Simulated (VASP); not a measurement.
Wanted: the native input for a VASP 6.6.1 run.

```
Task                    : density of states
Functional              : PBE
Potentials or basis     : VASP PAW PBE potentials, release 64 (Sn_d)
Cutoff                  : 520 eV
k mesh                  : 14 × 14 × 14
Occupations             : fermi-dirac, width 0.03 eV
Spin                    : no spin polarisation
Dipole correction       : no
k mesh for the DOS      : 21 × 21 × 21
Occupations for the DOS : tetrahedron
Further INCAR settings  : ALGO = Normal; EDIFF = 1e-06; NBANDS = 13
```

Sn:

```xyz
1
Lattice="3.0874 0.0000 0.0000 0.0000 3.0874 0.0000 0.0000 0.0000 3.0874" Properties=species:S:1:pos:R:3 pbc="T T T"
Sn    0.0000    0.0000    0.0000
```

These files were run (other wordings do the same):

POSCAR

```
Sn
1.0
    3.0874001424      0.0000000000      0.0000000000
    0.0000000000      3.0874001424      0.0000000000
    0.0000000000      0.0000000000      3.0874001424
Sn
1
Direct
    0.0000000000      0.0000000000      0.0000000000
```

INCAR.step1

```
ALGO = Normal
EDIFF = 1E-6
ENCUT = 520
GGA = PE
ISIF = 2
ISMEAR = -1
LASPH = True
LCHARG = True
LREAL = False
LWAVE = False
NBANDS = 13
NELM = 100
PREC = Accurate
SIGMA = 0.03
```

KPOINTS.step1

```
k-points
0
Gamma
  14 14 14
```

INCAR.step2

```
ALGO = Normal
EDIFF = 1E-6
ENCUT = 520
GGA = PE
ICHARG = 11
ISIF = 2
ISMEAR = -5
LASPH = True
LCHARG = False
LORBIT = 10
LREAL = False
LWAVE = False
NBANDS = 13
NEDOS = 1001
NELM = 100
PREC = Accurate
SIGMA = 0.03
```

KPOINTS.step2

```
k-points
0
Gamma
  21 21 21
```

Potentials or basis: VASP PAW PBE potentials, release 64 (Sn_d).

The run is started by

```bash
$ cat potpaw_PBE.64/Sn_d/POTCAR > POTCAR
$ cp INCAR.step1 INCAR
$ cp KPOINTS.step1 KPOINTS
$ mpirun -np 1 vasp_std > vasp.out
$ cp INCAR.step2 INCAR
$ cp KPOINTS.step2 KPOINTS
$ mpirun -np 1 vasp_std > vasp.out
```

It gave:

| Property | Result |
| --- | --- |
| Valence electrons inside the program's atomic spheres | Sn 12.20 |

Caveat: spin-orbit coupling is left out, which moves the levels of the heavy elements.

Wall time 25 s on 1 thread of Intel(R) Xeon(R) 6975P-C (Granite Rapids) (shared host), peak memory 0.21 GiB.
